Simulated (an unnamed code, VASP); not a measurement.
One calculation of W, two programs

```
W
1.0
     2.84221    0.00000    0.00000
    -1.42110    2.46142    0.00000
     0.00000    0.00000    5.04406
W
2
Direct
  0.33333 0.66667 0.25000
  0.66667 0.33333 0.75000
```

Alike in both runs: task single point; functional LDA; k mesh 15 × 15 × 8; occupations fermi-dirac, width 0.1 eV; no spin polarisation.

|  | VASP | unnamed code |
| --- | --- | --- |
| version | VASP 6.6.1 | unnamed code |
| potentials or method | VASP PAW LDA potentials, release 64 (W_sv), cutoff 520 eV | plane waves (420 eV) with PAW, scalar-relativistic |
| valence electrons in the cell | 28 | 28 |

|  | VASP | unnamed code | unnamed code less VASP |
| --- | --- | --- | --- |
| pressure (GPa) | -26.8 | -27.9 | -1.08 |
| traceless stress, the component that is largest in VASP (GPa) | 3.07 | 3.31 | +0.245 |

LDA's correlation is that of Perdew and Zunger in VASP and of Perdew and Wang (1992) in the unnamed code.

Neither program's run includes spin-orbit coupling.
